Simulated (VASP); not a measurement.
The system is O2H2, in a box.

```
O H
1.0
    12.92245    0.00000    0.00000
     0.00000   13.42245    0.00000
     0.00000    0.00000   13.92245
O H
2 2
Cartesian
  6.7709 7.0144 7.6643
  6.7737 6.5392 6.2804
  6.2243 6.3213 8.0809
  6.2369 7.2377 5.8599
```

Program: VASP 6.6.1. Alike in all runs: task single point; no spin polarisation; cell as given; k mesh 1 × 1 × 1; smearing gaussian 0.005 eV.

Problem. Order these runs on this cell by their band gap on the k mesh, lowest first.
A. level LDA; potentials or basis VASP PAW LDA potentials, release 64 (O, H); cutoff (eV) 520
B. level HSE06+D3(BJ); potentials or basis VASP PAW PBE potentials, release 64 (O, H); cutoff (eV) 520; grid for exact exchange (PRECFOCK) Normal; share of exact exchange 0.25; screening parameter 0.2079 1/Å
C. level r2SCAN; potentials or basis VASP PAW PBE potentials, release 64 (O, H); cutoff (eV) 580

Solution. A (4.82 eV), C (5.77 eV), B (7.35 eV).

Wall times with 4 atoms in the input: LDA single point, 1.8 min on one MPI rank of AMD EPYC (Zen 3); HSE06+D3(BJ) single point, 8 min on one MPI rank of Intel Xeon 8481C; r2SCAN single point, 20 min on one MPI rank of Intel Xeon 8481C. This isn't a like-for-like benchmark. The hosts were shared with other jobs.
